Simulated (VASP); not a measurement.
# WS2 in VASP: single point with PBEsol+D3(BJ)

Aim: the single point of WS2 with PBEsol+D3(BJ).

All numbers are computed with VASP 6.6.1; they aren't measurements. Logs are shortened: lines on timing, memory, paths and dates and some standing lists are left out, and cuts for length are marked.

### 1 The cell of the first run

The cell holds a slab with vacuum, 3 atoms: a = 3.124 Å, b = 3.124 Å, c = 25.070 Å, α = 90.00°, β = 90.00°, γ = 120.00°.

### 2 Single point, PBEsol+D3(BJ)

INCAR reads:

```
SYSTEM = WS2
  ALGO = Normal
  DIPOL = 0.5 0.5 0.647
  EDIFF = 1E-6
  ENCUT = 400
  GGA = PS
  GGA_COMPAT = .False.
  IDIPOL = 3
  ISIF = 2
  ISMEAR = 0
  IVDW = 12
  LASPH = .True.
  LCHARG = .False.
  LDIPOL = .True.
  LREAL = .False.
  LWAVE = .False.
  NBANDS = 20
  NELM = 120
  NELMDL = -8
  PREC = Accurate
  SIGMA = 0.04
```

KPOINTS reads:

```
k-points
0
Gamma
  12 12 1
  0 0 0
```

POSCAR reads:

```
WS2
1.0
    3.1238469475      0.0000000000      0.0000000000
   -1.5619234738      2.7053308140      0.0000000000
    0.0000000000      0.0000000000     25.0698156263
S W
2 1
Direct
    0.3333333333      0.6666666667      0.5837506178
    0.3333333333      0.6666666667      0.7102954815
    0.6666666667      0.3333333333      0.6476867400
```

Potentials or basis: VASP PAW PBE potentials, release 64 (S, W_sv).

Launch:

```sh
$ cat potpaw_PBE.64/S/POTCAR potpaw_PBE.64/W_sv/POTCAR > POTCAR
$ mpirun -np 1 vasp_std > vasp.out
```

OUTCAR:

```text
SYSTEM = WS2
   EDIFF = 1E-6
   ENCUT = 400
   GGA = PS
   ISIF = 2
   ISMEAR = 0
   IVDW = 12
   LASPH = .True.
   LREAL = .False.
   NELM = 120
   NELMDL = -8
   PREC = Accurate
 IVDW          = 12

 ion  position               nearest neighbor table
   1  0.333  0.667  0.584-   3 2.41   3 2.41   3 2.41
   2  0.333  0.667  0.710-   3 2.39   3 2.39   3 2.39
   3  0.667  0.333  0.648-   2 2.39   2 2.39   2 2.39   1 2.41   1 2.41   1 2.41

  LATTYP: Found a hexagonal cell.
 ALAT       =     3.1238469475
 C/A-ratio  =     8.0253021507

  Lattice vectors:

 A1 = (   3.1238469475,   0.0000000000,   0.0000000000)
 A2 = (  -1.5619234738,   2.7053308140,   0.0000000000)
 A3 = (   0.0000000000,   0.0000000000,  25.0698156263)

Analysis of symmetry for initial positions (statically):
=====================================================================
 Subroutine PRICEL returns:
 Original cell was already a primitive cell.

 Routine SETGRP: Setting up the symmetry group for a
 hexagonal supercell.

 Subroutine GETGRP returns: Found  6 space group operations
 (whereof  6 operations were pure point group operations)
 out of a pool of 24 trial point group operations.

The static configuration has the point symmetry C_3v.

Analysis of symmetry for dynamics (positions and initial velocities):
=====================================================================
 Subroutine PRICEL returns:
 Original cell was already a primitive cell.

 Routine SETGRP: Setting up the symmetry group for a
 hexagonal supercell.

 Subroutine GETGRP returns: Found  6 space group operations
 (whereof  6 operations were pure point group operations)
 out of a pool of 24 trial point group operations.

The dynamic configuration has the point symmetry C_3v.

 Subroutine INISYM returns: Found  6 space group operations
 (whereof  6 operations are pure point group operations),
 and found     1 'primitive' translations

----------------------------------------------------------------------------------------

                                     Primitive cell

  volume of cell :     211.8660

  direct lattice vectors                    reciprocal lattice vectors
     3.123846948  0.000000000  0.000000000     0.320118116  0.184820281  0.000000000
    -1.561923474  2.705330814  0.000000000     0.000000000  0.369640561  0.000000000
     0.000000000  0.000000000 25.069815626     0.000000000  0.000000000  0.039888606

  length of vectors
     3.123846948  3.123846947 25.069815626     0.369640561  0.369640561  0.039888606

  position of ions in fractional coordinates (direct lattice)
     0.333333333  0.666666667  0.583750618
     0.333333333  0.666666667  0.710295481
     0.666666667  0.333333333  0.647686740

  ion indices of the primitive-cell ions
   primitive index   ion index
                 1           1
                 2           2
                 3           3

----------------------------------------------------------------------------------------

 KPOINTS: k-points

Automatic generation of k-mesh.
 Grid dimensions read from file:
 generate k-points for:   12   12    1

 Generating k-lattice:

  Cartesian coordinates                     Fractional coordinates (reciprocal lattice)
     0.026676510  0.015401690  0.000000000     0.083333333 -0.000000000  0.000000000
     0.000000000  0.030803380  0.000000000     0.000000000  0.083333333  0.000000000
     0.000000000  0.000000000  0.039888606     0.000000000  0.000000000  1.000000000

  Length of vectors
     0.030803380  0.030803380  0.039888606

  Shift w.r.t. Gamma in fractional coordinates (k-lattice)
     0.000000000  0.000000000  0.000000000

 Subroutine IBZKPT returns following result:
 ===========================================

 Found     19 irreducible k-points:

 Following reciprocal coordinates:
            Coordinates               Weight
  0.000000  0.000000  0.000000      1.000000
  0.083333  0.000000  0.000000      6.000000
  0.166667  0.000000  0.000000      6.000000
  0.250000  0.000000  0.000000      6.000000
  0.333333  0.000000  0.000000      6.000000
  0.416667  0.000000  0.000000      6.000000
[... 11 lines left out ...]
  0.333333  0.250000  0.000000     12.000000
  0.333333  0.333333  0.000000      2.000000
   k-points           NKPTS =     19   k-points in BZ     NKDIM =     19   number of bands    NBANDS=     20
   number of dos      NEDOS =    301   number of ions     NIONS =      3
   total plane-waves  NPLWV =  67200
   dimension x,y,z NGX =    20 NGY =   20 NGZ =  168
   dimension x,y,z NGXF=    40 NGYF=   40 NGZF=  336
   ions per type =               2   1
   NGX,Y,Z   is equivalent  to a cutoff of  10.64, 10.64, 11.14 a.u.
   NGXF,Y,Z  is equivalent  to a cutoff of  21.29, 21.29, 22.28 a.u.
 SYSTEM =  WS2
   PREC   = accura    normal or accurate (medium, high low for compatibility)
   ISTART =      0    job   : 0-new  1-cont  2-samecut
   ICHARG =      2    charge: 1-file 2-atom 10-const
   ISPIN  =      1    spin polarized calculation?
   LNONCOLLINEAR =      F non collinear calculations
   LSORBIT =      F    spin-orbit coupling
   LASPH  =      T    aspherical Exc in radial PAW
   ENCUT  =  400.0 eV  29.40 Ry    5.42 a.u.   5.09  5.09 40.88*2*pi/ulx,y,z
   NELM   =    120;   NELMIN=  2; NELMDL= -8     # of ELM steps
   EDIFF  = 0.1E-05   stopping-criterion for ELM
   LREAL  =      F    real-space projection
   EDIFFG = 0.1E-04   stopping-criterion for IOM
   NSW    =      0    number of steps for IOM
   IBRION =     -1    ionic relax: 0-MD 1-quasi-New 2-CG
   NFREE  =      0    steps in history (QN), initial steepest desc. (CG)
   ISIF   =      2    stress and relaxation
   ISYM   =      2    0-nonsym 1-usesym 2-fastsym
   POTIM  = 0.5000    time-step for ionic-motion
   TEBEG  =    0.0;   TEEND  =   0.0 temperature during run
   PSTRESS=    0.0 pullay stress
   NELECT =      26.0000    total number of electrons
   NUPDOWN=      -1.0000    fix difference up-down
   EMIN   =  10.00;   EMAX   =-10.00  energy-range for DOS
   EFERMI =   0.00;   METHOD = LEGACY
   ISMEAR =     0;   SIGMA  =   0.04  broadening in eV -4-tet -1-fermi 0-gaus
   EFERMI_NEDOS =   21; number of points for ismear=-14 and -15
   IALGO  =     38    algorithm
   IMIX   =      4    mixing-type and parameters
     AMIX     =   0.40;   BMIX     =  1.00
     AMIX_MAG =   1.60;   BMIX_MAG =  1.00
  volume/ion in A,a.u.               =      70.62       476.58
  Fermi-wavevector in a.u.,A,eV,Ry     =   0.813540  1.537367  9.004977  0.661847
  Thomas-Fermi vector in A             =   1.923284
   LORBIT       =      0    0 simple, 1 ext, 2 COOP (PROOUT), +10 PAW based schemes
   GGA     = PS    functional components
   LHFCALC =     F    Hartree Fock is set to
   AEXX    =    0.0000 exact exchange contribution
   IVDW    =    12    specifies the selected vdW correction
   LEPSILON=     F    determine dielectric tensor
   LRPA    =     F    only Hartree local field effects (RPA)
 non-spin polarized calculation
 Gauss-broadening in eV      SIGMA  =   0.04
  energy-cutoff  :      400.00
  volume of cell :      211.87
 maximum number of plane-waves:      3875
   NGX = 11   NGY = 11   NGZ = 81

 dipolmoment           0.000000      0.000000     -0.000884 electrons x Angstroem

 number of electron      26.0000005 magnetization

 dipolmoment           0.000000      0.000000      0.000838 electrons x Angstroem

 Free energy of the ion-electron system (eV)
  ---------------------------------------------------
  ext. energy  EPLUGINS =         0.00000000
  ---------------------------------------------------
  free energy    TOTEN  =       -25.23555170 eV

  energy without entropy =      -25.23555170  energy(sigma->0) =      -25.23555170

 E-fermi :  -2.3750     XC(G=0):  -3.1551

 val. band max:       -2.5411775840   @ k =   0.3333   0.3333   0.0000
 cond. band min:      -0.6094999350   @ k =   0.1667   0.1667   0.0000
 fundamental gap:      1.9316776490
 Fermi energy:        -2.3749901517

 k-point     1 :       0.0000    0.0000    0.0000
  band No.  band energies     occupation
      1     -76.4440      2.00000
      2     -40.7338      2.00000
      3     -40.5096      2.00000
      4     -40.5096      2.00000
      5     -17.4671      2.00000
      6     -15.8272      2.00000
[... 12 lines left out ...]
     19       2.8254      0.00000
     20       3.1422      0.00000

 k-point     2 :       0.0833    0.0000    0.0000
  band No.  band energies     occupation
      1     -76.4425      2.00000
      2     -40.7288      2.00000
      3     -40.5375      2.00000
      4     -40.5160      2.00000
      5     -17.3434      2.00000
      6     -15.7790      2.00000
[... 12 lines left out ...]
     19       2.9699      0.00000
     20       3.3986      0.00000

 k-point     3 :       0.1667    0.0000    0.0000
  band No.  band energies     occupation
      1     -76.4385      2.00000
      2     -40.7150      2.00000
      3     -40.6131      2.00000
      4     -40.5336      2.00000
      5     -16.9904      2.00000
      6     -15.6416      2.00000
[... 12 lines left out ...]
     19       3.3887      0.00000
     20       3.8633      0.00000

 k-point     4 :       0.2500    0.0000    0.0000
  band No.  band energies     occupation
      1     -76.4330      2.00000
      2     -40.7150      2.00000
      3     -40.6960      2.00000
      4     -40.5575      2.00000
      5     -16.4630      2.00000
      6     -15.4384      2.00000
[... 314 lines left out ...]
 k-point    18 :       0.3333    0.2500    0.0000
  band No.  band energies     occupation
      1     -76.4200      2.00000
      2     -40.8439      2.00000
      3     -40.7231      2.00000
      4     -40.6511      2.00000
      5     -14.8937      2.00000
      6     -14.7884      2.00000
[... 12 lines left out ...]
     19       5.3005      0.00000
     20       6.6401      0.00000

 k-point    19 :       0.3333    0.3333    0.0000
  band No.  band energies     occupation
      1     -76.4192      2.00000
      2     -40.8109      2.00000
      3     -40.7731      2.00000
      4     -40.6486      2.00000
      5     -14.8073      2.00000
      6     -14.7179      2.00000
[... 12 lines left out ...]
     19       4.7202      0.00000
     20       6.8186      0.00000

------------------------ aborting loop because EDIFF is reached ----------------------------------------

 vacuum level on the upper side and lower side of the slab       (xc-potential included)         0.000        -0.017

 Edisp (eV)   -0.75528

 E8    (eV) :    -0.5091

  FORCE on cell =-STRESS in cart. coord.  units (eV):
  Direction    XX          YY          ZZ          XY          YZ          ZX
  --------------------------------------------------------------------------------------
  -------------------------------------------------------------------------------------
  Total      -0.28041    -0.28041    -0.84137     0.00000     0.00000     0.00000
  in kB      -2.12054    -2.12054    -6.36266     0.00000     0.00000     0.00000
  external pressure =       -3.53 kB  Pullay stress =        0.00 kB

 VOLUME and BASIS-vectors are now :
 -----------------------------------------------------------------------------
  energy-cutoff  :      400.00
  volume of cell :      211.87
      direct lattice vectors                 reciprocal lattice vectors
     3.123846948  0.000000000  0.000000000     0.320118116  0.184820281  0.000000000
    -1.561923474  2.705330814  0.000000000     0.000000000  0.369640561  0.000000000
     0.000000000  0.000000000 25.069815626     0.000000000  0.000000000  0.039888606

 POSITION                                       TOTAL-FORCE (eV/Angst)
 -----------------------------------------------------------------------------------
     -0.00000      1.80355     14.63452        -0.000000     -0.000000      0.529921
     -0.00000      1.80355     17.80698        -0.000000      0.000000      0.022813
      1.56192      0.90178     16.23739         0.000000      0.000000     -0.552734
 -----------------------------------------------------------------------------------
    total drift:                               -0.000001      0.000000      0.000072

  FREE ENERGIE OF THE ION-ELECTRON SYSTEM (eV)
  ---------------------------------------------------
  free  energy   TOTEN  =       -25.9908344535 eV

  energy  without entropy=      -25.9908344535  energy(sigma->0) =      -25.99083445

 vacuum level on the upper side and lower side of the slab         3.117         3.099
```

Wall time 2.5 min (1 thread of Intel Xeon Platinum 8375C at 2.90GHz (Ice Lake), shared host); peak memory 0.26 GiB.

What came out:

```yaml
Free_energy: -25.9908 eV
Largest_force: 0.553 eV/Å
Band_gap_on_the_k_mesh: 1.93 eV (least direct gap 2.08 eV)
Dispersion_energy_per_atom: -0.252 eV
```

Forces in eV/Å, atoms in the order of the input:
```
S    0.000  0.000  0.530
S    0.000  0.000  0.023
W    0.000  0.000 -0.553
```

Levels at points of the mesh, in eV from the valence-band top:
```csv
k point,band 11,band 12,band 13,band 14,band 15,band 16
"(0.00, 0.00, 0.00)",-1.46,-1.46,-0.28,3.01,3.01,3.18
"(0.50, 0.00, 0.00)",-2.30,-1.10,-1.00,3.12,3.44,4.05
```

Caveat: the PAW data sets were made with another functional, which shifts forces and pressure a little; spin-orbit coupling is left out, which moves the levels of the heavy elements.
